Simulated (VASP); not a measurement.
# PdPt3S8 (P-3m1) in VASP: a series of runs

Runs on PdPt3S8. Level: PBE. Tasks: single point.

Program: VASP 6.6.1. These are calculated values, not measurements. Logs are shortened: lines on timing, memory, paths and dates and some standing lists are left out, and cuts for length are marked.

## (1) The cell of the first run

The structure is trigonal, space group P-3m1 (No. 164). Conventional cell: a = 3.572 Å, b = 3.572 Å, c = 25.852 Å, α = 90.00°, β = 90.00°, γ = 120.00°. Pd (site symmetry -3m) has 6 S at 2.40 Å within 3.2 Å. Within 3.2 Å of Pt (site symmetry 3m) lie 6 S at 2.40 Å. Within 3.2 Å of Pt (site symmetry -3m) lie 6 S at 2.40 Å. Within 3.3 Å of S (site symmetry 3m) lie 3 Pt at 2.40 Å and 3 S at 3.21 Å. Within 3.3 Å of S (site symmetry 3m) lie 3 Pt at 2.40 Å and 3 S at 3.21 Å. S (site symmetry 3m) has 3 Pt at 2.40 Å and 3 S at 3.21 Å within 3.3 Å. Within 3.3 Å of S (site symmetry 3m) lie 3 Pd at 2.40 Å and 3 S at 3.21 Å.

## (2) Single point, PBE

Input file INCAR:

```
SYSTEM = PdPt3S8
  ALGO = Normal
  EDIFF = 1E-6
  ENCUT = 520
  GGA = PE
  ISIF = 2
  ISMEAR = 0
  LASPH = .TRUE.
  LCHARG = .TRUE.
  LELF = .TRUE.
  LREAL = .FALSE.
  LVHAR = .TRUE.
  LWAVE = .FALSE.
  NBANDS = 56
  NELM = 60
  PREC = Accurate
  SIGMA = 0.1
```

Input file KPOINTS:

```
k-points
0
G
  6 6 1
  0 0 0
```

Input file POSCAR:

```
PdPt3S8
1.0
    3.5723418000      0.0000000000      0.0000000000
   -1.7861709000      3.0937387000      0.0000000000
    0.0000000000      0.0000000000     25.8516553000
Pd Pt S
1 3 8
Direct
    0.0000000000      0.0000000000      0.0000000000
    0.0000000000      0.0000000000      0.2483780000
    0.0000000000      0.0000000000      0.5000000000
    0.0000000000      0.0000000000      0.7516220000
    0.6666667000      0.3333333000      0.2008050000
    0.6666667000      0.3333333000      0.4524230000
    0.6666667000      0.3333333000      0.7040410000
    0.6666667000      0.3333333000      0.9524380000
    0.3333333000      0.6666667000      0.0475620000
    0.3333333000      0.6666667000      0.2959590000
    0.3333333000      0.6666667000      0.5475770000
    0.3333333000      0.6666667000      0.7991950000
```

Potentials or basis: VASP PAW PBE potentials, release 64 (Pd, Pt, S).

Run with:

```
cat potpaw_PBE.64/Pd/POTCAR potpaw_PBE.64/Pt/POTCAR potpaw_PBE.64/S/POTCAR > POTCAR
mpirun -np 1 vasp_std > vasp.out
```

OUTCAR:

```text
SYSTEM = PdPt3S8
   EDIFF = 1E-6
   ENCUT = 520
   GGA = PE
   ISIF = 2
   ISMEAR = 0
   LASPH = .TRUE.
   LREAL = .FALSE.
   NELM = 60
   PREC = Accurate

 ion  position               nearest neighbor table
   1  0.000  0.000  0.000-   8 2.40   9 2.40   9 2.40   8 2.40   8 2.40   9 2.40
   2  0.000  0.000  0.248-   5 2.40   5 2.40   5 2.40  10 2.40  10 2.40  10 2.40
   3  0.000  0.000  0.500-   6 2.40  11 2.40  11 2.40   6 2.40   6 2.40  11 2.40
   4  0.000  0.000  0.752-  12 2.40  12 2.40  12 2.40   7 2.40   7 2.40   7 2.40
   5  0.667  0.333  0.201-   2 2.40   2 2.40   2 2.40
   6  0.667  0.333  0.452-   3 2.40   3 2.40   3 2.40
   7  0.667  0.333  0.704-   4 2.40   4 2.40   4 2.40
   8  0.667  0.333  0.952-   1 2.40   1 2.40   1 2.40
   9  0.333  0.667  0.048-   1 2.40   1 2.40   1 2.40
  10  0.333  0.667  0.296-   2 2.40   2 2.40   2 2.40
  11  0.333  0.667  0.548-   3 2.40   3 2.40   3 2.40
  12  0.333  0.667  0.799-   4 2.40   4 2.40   4 2.40

  LATTYP: Found a hexagonal cell.
 ALAT       =     3.5723418000
 C/A-ratio  =     7.2366130531

  Lattice vectors:

 A1 = (   3.5723418000,   0.0000000000,   0.0000000000)
 A2 = (  -1.7861709000,   3.0937387000,   0.0000000000)
 A3 = (   0.0000000000,   0.0000000000,  25.8516553000)

Analysis of symmetry for initial positions (statically):
=====================================================================
 Subroutine PRICEL returns:
 Original cell was already a primitive cell.

 Routine SETGRP: Setting up the symmetry group for a
 hexagonal supercell.

 Subroutine GETGRP returns: Found 12 space group operations
 (whereof 12 operations were pure point group operations)
 out of a pool of 24 trial point group operations.

The static configuration has the point symmetry D_3d.

Analysis of symmetry for dynamics (positions and initial velocities):
=====================================================================
 Subroutine PRICEL returns:
 Original cell was already a primitive cell.

 Routine SETGRP: Setting up the symmetry group for a
 hexagonal supercell.

 Subroutine GETGRP returns: Found 12 space group operations
 (whereof 12 operations were pure point group operations)
 out of a pool of 24 trial point group operations.

The dynamic configuration has the point symmetry D_3d.

 Subroutine INISYM returns: Found 12 space group operations
 (whereof 12 operations are pure point group operations),
 and found     1 'primitive' translations

----------------------------------------------------------------------------------------

                                     Primitive cell

  volume of cell :     285.7097

  direct lattice vectors                    reciprocal lattice vectors
     3.572341800  0.000000000  0.000000000     0.279928421  0.161616752  0.000000000
    -1.786170900  3.093738700  0.000000000     0.000000000  0.323233504  0.000000000
     0.000000000  0.000000000 25.851655300     0.000000000  0.000000000  0.038682243

  length of vectors
     3.572341800  3.572341757 25.851655300     0.323233500  0.323233504  0.038682243

  position of ions in fractional coordinates (direct lattice)
     0.000000000  0.000000000  0.000000000
     0.000000000  0.000000000  0.248378000
     0.000000000  0.000000000  0.500000000
     0.000000000  0.000000000  0.751622000
     0.666666700  0.333333300  0.200805000
     0.666666700  0.333333300  0.452423000
     0.666666700  0.333333300  0.704041000
     0.666666700  0.333333300  0.952438000
     0.333333300  0.666666700  0.047562000
     0.333333300  0.666666700  0.295959000
     0.333333300  0.666666700  0.547577000
     0.333333300  0.666666700  0.799195000

  ion indices of the primitive-cell ions
   primitive index   ion index
                 1           1
                 2           2
                 3           3
                 4           4
                 5           5
                 6           6
                 7           7
                 8           8
                 9           9
                10          10
                11          11
                12          12

----------------------------------------------------------------------------------------

 KPOINTS: k-points

Automatic generation of k-mesh.
 Grid dimensions read from file:
 generate k-points for:    6    6    1

 Generating k-lattice:

  Cartesian coordinates                     Fractional coordinates (reciprocal lattice)
     0.046654737  0.026936125  0.000000000     0.166666667  0.000000000  0.000000000
     0.000000000  0.053872251  0.000000000     0.000000000  0.166666667  0.000000000
     0.000000000  0.000000000  0.038682243     0.000000000  0.000000000  1.000000000

  Length of vectors
     0.053872250  0.053872251  0.038682243

  Shift w.r.t. Gamma in fractional coordinates (k-lattice)
     0.000000000  0.000000000  0.000000000

 Subroutine IBZKPT returns following result:
 ===========================================

 Found      7 irreducible k-points:

 Following reciprocal coordinates:
            Coordinates               Weight
  0.000000  0.000000  0.000000      1.000000
  0.166667  0.000000  0.000000      6.000000
  0.333333  0.000000  0.000000      6.000000
  0.500000  0.000000  0.000000      3.000000
  0.166667  0.166667  0.000000      6.000000
  0.333333  0.166667  0.000000     12.000000
  0.333333  0.333333  0.000000      2.000000
   k-points           NKPTS =      7   k-points in BZ     NKDIM =      7   number of bands    NBANDS=     56
   number of dos      NEDOS =    301   number of ions     NIONS =     12
   total plane-waves  NPLWV = 150528
   dimension x,y,z NGX =    28 NGY =   28 NGZ =  192
   dimension x,y,z NGXF=    56 NGYF=   56 NGZF=  384
   ions per type =               1   3   8
   NGX,Y,Z   is equivalent  to a cutoff of  13.03, 13.03, 12.35 a.u.
   NGXF,Y,Z  is equivalent  to a cutoff of  26.06, 26.06, 24.69 a.u.
 SYSTEM =  PdPt3S8
   PREC   = accura    normal or accurate (medium, high low for compatibility)
   ISTART =      0    job   : 0-new  1-cont  2-samecut
   ICHARG =      2    charge: 1-file 2-atom 10-const
   ISPIN  =      1    spin polarized calculation?
   LNONCOLLINEAR =      F non collinear calculations
   LSORBIT =      F    spin-orbit coupling
   LASPH  =      T    aspherical Exc in radial PAW
[... 10 lines left out ...]
   POTIM  = 0.5000    time-step for ionic-motion
   TEBEG  =    0.0;   TEEND  =   0.0 temperature during run
   PSTRESS=    0.0 pullay stress
   NELECT =      88.0000    total number of electrons
   NUPDOWN=      -1.0000    fix difference up-down
   EMIN   =  10.00;   EMAX   =-10.00  energy-range for DOS
   EFERMI =   0.00;   METHOD = LEGACY
   ISMEAR =     0;   SIGMA  =   0.10  broadening in eV -4-tet -1-fermi 0-gaus
   EFERMI_NEDOS =   21; number of points for ismear=-14 and -15
   IALGO  =     38    algorithm
   IMIX   =      4    mixing-type and parameters
     AMIX     =   0.40;   BMIX     =  1.00
     AMIX_MAG =   1.60;   BMIX_MAG =  1.00
  volume/ion in A,a.u.               =      23.81       160.67
  Fermi-wavevector in a.u.,A,eV,Ry     =   1.105590  2.089262 16.630796  1.222329
  Thomas-Fermi vector in A             =   2.242079
   LORBIT       =      0    0 simple, 1 ext, 2 COOP (PROOUT), +10 PAW based schemes
   GGA     = PE    functional components
   LHFCALC =     F    Hartree Fock is set to
   AEXX    =    0.0000 exact exchange contribution
   IVDW    =     0    specifies the selected vdW correction
   LEPSILON=     F    determine dielectric tensor
   LRPA    =     F    only Hartree local field effects (RPA)
 non-spin polarized calculation
 Gauss-broadening in eV      SIGMA  =   0.10
  energy-cutoff  :      520.00
  volume of cell :      285.71
 maximum number of plane-waves:      7789
 NGX is ok and might be reduce to    28
   NGX = 13   NGY = 13   NGZ = 97

 number of electron      87.9999996 magnetization

 Free energy of the ion-electron system (eV)
  ---------------------------------------------------
  ext. energy  EPLUGINS =         0.00000000
  ---------------------------------------------------
  free energy    TOTEN  =       -60.39050943 eV

  energy without entropy =      -60.39050943  energy(sigma->0) =      -60.39050943

 E-fermi :   3.5769     XC(G=0):  -8.9082

 val. band max:        3.1001562064   @ k =   0.1667   0.0000   0.0000
 cond. band min:       4.4766736326   @ k =   0.1667   0.0000   0.0000
 fundamental gap:      1.3765174262
 Fermi energy:         3.5768784515

 k-point     1 :       0.0000    0.0000    0.0000
  band No.  band energies     occupation
      1     -11.0239      2.00000
      2     -11.0152      2.00000
      3     -11.0083      2.00000
      4     -10.4349      2.00000
      5      -8.8393      2.00000
      6      -8.8168      2.00000
[... 48 lines left out ...]
     55       8.8903      0.00000
     56       8.9942      0.00000

 k-point     2 :       0.1667    0.0000    0.0000
  band No.  band energies     occupation
      1     -10.6943      2.00000
      2     -10.6858      2.00000
      3     -10.6789      2.00000
      4     -10.1537      2.00000
      5      -8.9098      2.00000
      6      -8.8921      2.00000
[... 48 lines left out ...]
     55       9.8338      0.00000
     56       9.8565      0.00000

 k-point     3 :       0.3333    0.0000    0.0000
  band No.  band energies     occupation
      1      -9.9021      2.00000
      2      -9.8950      2.00000
      3      -9.8893      2.00000
      4      -9.4789      2.00000
      5      -9.0487      2.00000
      6      -9.0396      2.00000
[... 48 lines left out ...]
     55       8.8045      0.00000
     56       9.4613      0.00000

 k-point     4 :       0.5000    0.0000    0.0000
  band No.  band energies     occupation
      1      -9.4246      2.00000
      2      -9.4210      2.00000
      3      -9.4189      2.00000
      4      -9.0793      2.00000
      5      -9.0742      2.00000
      6      -9.0705      2.00000
[... 48 lines left out ...]
     55       8.5530      0.00000
     56       9.2197      0.00000

 k-point     5 :       0.1667    0.1667    0.0000
  band No.  band energies     occupation
      1     -10.1223      2.00000
      2     -10.1145      2.00000
      3     -10.1083      2.00000
      4      -9.6708      2.00000
      5      -9.0173      2.00000
      6      -9.0057      2.00000
[... 48 lines left out ...]
     55       9.9116      0.00000
     56      10.3507      0.00000

 k-point     6 :       0.3333    0.1667    0.0000
  band No.  band energies     occupation
      1      -9.4139      2.00000
      2      -9.4091      2.00000
      3      -9.4057      2.00000
      4      -9.1093      2.00000
      5      -9.1040      2.00000
      6      -9.1006      2.00000
[... 48 lines left out ...]
     55       9.2845      0.00000
     56      10.0430      0.00000

 k-point     7 :       0.3333    0.3333    0.0000
  band No.  band energies     occupation
      1      -9.1381      2.00000
      2      -9.1381      2.00000
      3      -9.1366      2.00000
      4      -9.1366      2.00000
      5      -9.1361      2.00000
      6      -9.1361      2.00000
[... 48 lines left out ...]
     55       9.9563      0.00000
     56      10.8099      0.00000

------------------------ aborting loop because EDIFF is reached ----------------------------------------

  FORCE on cell =-STRESS in cart. coord.  units (eV):
  Direction    XX          YY          ZZ          XY          YZ          ZX
  --------------------------------------------------------------------------------------
  -------------------------------------------------------------------------------------
  Total       -0.6559598     -0.6559598     -0.4921224      0.0000000      0.0000000      0.0000000
  in kB       -3.6784327     -3.6784326     -2.7596799      0.0000000      0.0000000      0.0000000
  external PRESSURE =      -3.3721817 kB  Pullay stress =       0.0000000 kB

 VOLUME and BASIS-vectors are now :
 -----------------------------------------------------------------------------
  energy-cutoff  :      520.00
  volume of cell :      285.71
      direct lattice vectors                 reciprocal lattice vectors
     3.572341800  0.000000000  0.000000000     0.279928421  0.161616752  0.000000000
    -1.786170900  3.093738700  0.000000000     0.000000000  0.323233504  0.000000000
     0.000000000  0.000000000 25.851655300     0.000000000  0.000000000  0.038682243

 POSITION                                       TOTAL-FORCE (eV/Angst)
 -----------------------------------------------------------------------------------
      0.00000      0.00000      0.00000         0.000000      0.000000      0.000000
      0.00000      0.00000      6.42098        -0.000000      0.000000     -0.000295
      0.00000      0.00000     12.92583         0.000000      0.000000      0.000000
      0.00000      0.00000     19.43067         0.000000     -0.000000      0.000295
      1.78617      1.03125      5.19114         0.000000      0.000000      0.044272
      1.78617      1.03125     11.69588        -0.000000      0.000000      0.044088
      1.78617      1.03125     18.20063        -0.000000      0.000000      0.044037
      1.78617      1.03125     24.62210         0.000000      0.000000      0.037165
     -0.00000      2.06249      1.22956        -0.000000     -0.000000     -0.037165
     -0.00000      2.06249      7.65103         0.000000     -0.000000     -0.044037
     -0.00000      2.06249     14.15577         0.000000      0.000000     -0.044088
     -0.00000      2.06249     20.66051        -0.000000      0.000000     -0.044272
 -----------------------------------------------------------------------------------
    total drift:                               -0.000000     -0.000000      0.000000

  FREE ENERGIE OF THE ION-ELECTRON SYSTEM (eV)
  ---------------------------------------------------
  free  energy   TOTEN  =       -60.3905094295 eV

  energy  without entropy=      -60.3905094295  energy(sigma->0) =      -60.39050943
```

Run time: 2.5 min. Hardware: 1 thread of Intel Xeon Platinum 8488C (Sapphire Rapids), shared host; peak memory 0.43 GiB.

Results:

* Free energy: -60.3905 eV
* Pressure: -0.3 GPa
* Largest force: 0.044 eV/Å
* Band gap on the k mesh: 1.38 eV

Forces on the atoms (eV/Å):
```
Pd   0.000  0.000  0.000
Pt   0.000  0.000  0.000
Pt   0.000  0.000  0.000
Pt   0.000  0.000  0.000
S    0.000  0.000  0.044
S    0.000  0.000  0.044
S    0.000  0.000  0.044
S    0.000  0.000  0.037
S    0.000  0.000 -0.037
S    0.000  0.000 -0.044
S    0.000  0.000 -0.044
S    0.000  0.000 -0.044
```

Levels at points of the mesh, in eV from the valence-band top:
```tsv
k point	band 41	band 42	band 43	band 44	band 45	band 46	band 47	band 48
(0.00, 0.00, 0.00)	-0.43	-0.35	-0.16	-0.16	2.40	2.40	3.02	3.02
(0.50, 0.00, 0.00)	-1.65	-1.52	-1.47	-1.28	1.91	2.21	2.59	2.64
```

Caveat: spin-orbit coupling is left out, which moves the levels of the heavy elements; an odd mesh through Γ misses points on the zone boundary, where band edges can lie; this functional lacks dispersion, which binds the layers, so the pressure and a relaxed spacing across them are unreliable.

## (3) Single point, PBE

Input file INCAR:

```
SYSTEM = PdPt3S8
PREC = Accurate ; ENCUT = 520
EDIFF = 1E-6 ; ISMEAR = 0
SIGMA = 0.02 ; LREAL = .False.
LASPH = .True. ; NELM = 80
ALGO = Normal ; ISIF = 2
LWAVE = .False. ; LCHARG = .False.
GGA = PE ; NBANDS = 56
```

Input file KPOINTS:

```
Automatic mesh
0
Gamma
  12 12 1
  0 0 0
```

Input file POSCAR:

```
PdPt3S8
1.0
    3.5723417712      0.0000000000      0.0000000000
   -1.7861708856      3.0937387249      0.0000000000
    0.0000000000      0.0000000000     25.8516553000
Pd Pt S
1 3 8
Direct
    0.0000000000      0.0000000000      0.0000000000
    0.0000000000      0.0000000000      0.2483780000
    0.0000000000      0.0000000000      0.5000000000
    0.0000000000      0.0000000000      0.7516220000
    0.6666666667      0.3333333333      0.2008050000
    0.6666666667      0.3333333333      0.4524230000
    0.6666666667      0.3333333333      0.7040410000
    0.6666666667      0.3333333333      0.9524380000
    0.3333333333      0.6666666667      0.0475620000
    0.3333333333      0.6666666667      0.2959590000
    0.3333333333      0.6666666667      0.5475770000
    0.3333333333      0.6666666667      0.7991950000
```

Potentials or basis: VASP PAW PBE potentials, release 64 (Pd, Pt, S).

Run with:

```
cat potpaw_PBE.64/Pd/POTCAR potpaw_PBE.64/Pt/POTCAR potpaw_PBE.64/S/POTCAR > POTCAR
mpirun -np 1 vasp_std > vasp.out
```

Wall time 7.1 min (1 thread of Intel Xeon Platinum 8488C (Sapphire Rapids), shared host); peak memory 0.55 GiB.

Results (log left out):

| Property | Result |
| --- | --- |
| Free energy | -60.3888 eV |
| Pressure | -0.3 GPa |
| Largest force | 0.037 eV/Å |
| Band gap on the k mesh | 1.09 eV (least direct gap 1.20 eV) |

Forces in eV/Å, atoms in the order of the input:
```
Pd   0.000  0.000  0.000
Pt   0.000  0.000  0.000
Pt   0.000  0.000  0.000
Pt   0.000  0.000  0.000
S    0.000  0.000  0.037
S    0.000  0.000  0.037
S    0.000  0.000  0.037
S    0.000  0.000  0.026
S    0.000  0.000 -0.026
S    0.000  0.000 -0.037
S    0.000  0.000 -0.037
S    0.000  0.000 -0.037
```

Stress tensor (GPa, compression positive):
```
-0.38  0.00  0.00
 0.00 -0.38  0.00
 0.00  0.00 -0.24
```

Levels at points of the mesh, in eV from the valence-band top:
```tsv
k point	band 41	band 42	band 43	band 44	band 45	band 46	band 47	band 48
(0.00, 0.00, 0.00)	-0.43	-0.35	-0.16	-0.16	2.40	2.40	3.02	3.02
(0.50, 0.00, 0.00)	-1.66	-1.52	-1.47	-1.28	1.91	2.22	2.58	2.63
```

Caveat: spin-orbit coupling is left out, which moves the levels of the heavy elements; an odd mesh through Γ misses points on the zone boundary, where band edges can lie; this functional lacks dispersion, which binds the layers, so the pressure and a relaxed spacing across them are unreliable.

## (4) Single point, PBE

Input file INCAR:

```
PREC = Accurate ; ENCUT = 520
EDIFF = 1E-7 ; ISMEAR = 0
SIGMA = 0.02 ; LREAL = False
LASPH = True ; NELM = 60
ALGO = Normal ; ISIF = 2
LWAVE = False ; LCHARG = False
GGA = PE ; NBANDS = 56
```

Input file KPOINTS:

```
regular mesh
0
Gamma
  12 12 1
```

POSCAR is that of step 3.

Run with:

```
cat potpaw_PBE.64/Pd/POTCAR potpaw_PBE.64/Pt/POTCAR potpaw_PBE.64/S/POTCAR > POTCAR
mpirun -np 1 vasp_std > vasp.out
```

Run time: 9.8 min. Hardware: 1 thread of Intel Xeon Platinum 8488C (Sapphire Rapids), shared host; peak memory 0.53 GiB.

It converged, with:

```
Free energy            : -60.3888 eV
Pressure               : -0.3 GPa
Largest force          : 0.037 eV/Å
Band gap on the k mesh : 1.10 eV (least direct gap 1.20 eV)
```

Forces in eV/Å, atoms in the order of the input:
```
Pd   0.000  0.000  0.000
Pt   0.000  0.000  0.000
Pt   0.000  0.000  0.000
Pt   0.000  0.000  0.000
S    0.000  0.000  0.037
S    0.000  0.000  0.037
S    0.000  0.000  0.037
S    0.000  0.000  0.026
S    0.000  0.000 -0.026
S    0.000  0.000 -0.037
S    0.000  0.000 -0.037
S    0.000  0.000 -0.037
```

Stress tensor (GPa, compression positive):
```
-0.38  0.00  0.00
 0.00 -0.38  0.00
 0.00  0.00 -0.24
```

Levels at points of the mesh, in eV from the valence-band top:
| k point | band 42 | band 43 | band 44 | band 45 | band 46 | band 47 |
| --- | --- | --- | --- | --- | --- | --- |
| (0.00, 0.00, 0.00) | -0.35 | -0.15 | -0.15 | 2.40 | 2.40 | 3.02 |
| (0.50, 0.00, 0.00) | -1.52 | -1.47 | -1.28 | 1.91 | 2.22 | 2.58 |

Caveat: spin-orbit coupling is left out, which moves the levels of the heavy elements; an odd mesh through Γ misses points on the zone boundary, where band edges can lie; this functional lacks dispersion, which binds the layers, so the pressure and a relaxed spacing across them are unreliable.
